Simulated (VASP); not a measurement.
AlP:

```
P Al
1.0
     0.00000    2.72550    2.72550
     2.72550    0.00000    2.72550
     2.72550    2.72550    0.00000
P Al
1 1
Direct
  0.75000 0.75000 0.75000
  0.00000 0.00000 0.00000
```

Base run:

* Program: VASP 6.6.1
* Functional: PBEsol
* Potentials or basis: VASP PAW PBE potentials, release 64 (P, Al)
* Cutoff: 500 eV
* k mesh: 8 × 8 × 8
* Occupations: fermi-dirac, width 0.05 eV
* Spin: no spin polarisation

Its results: band gap on the k mesh 1.43 eV, indirect (least direct gap 3.25 eV); pressure 1.0 GPa.

Problem. After a change of settings the same cell gave: band gap on the k mesh 1.57 eV, indirect (least direct gap 3.35 eV); pressure 2.6 GPa. Which change was it?
A. functional from PBEsol to PBE
B. functional from PBEsol to LDA; potentials or basis from VASP PAW PBE potentials, release 64 (P, Al) to VASP PAW LDA potentials, release 64 (P, Al)
C. k mesh from 8 × 8 × 8 to 6 × 6 × 6

Solution. A.

PBE binds less tightly than PBEsol, so the same cell stands under more pressure.

Caveats: the PAW data sets were made with another functional, which shifts forces and pressure a little (some runs).

Wall times with 2 atoms in the input: LDA single point, 7.6 s; PBEsol single point (2 runs), 7.8 to 9.4 s each; PBE single point, 8.8 s. They ran on one MPI rank of various AMD EPYC and Intel Xeon processors. The times give a sense of scale, and aren't a controlled comparison. The hosts were shared with other jobs, which can slow a run.
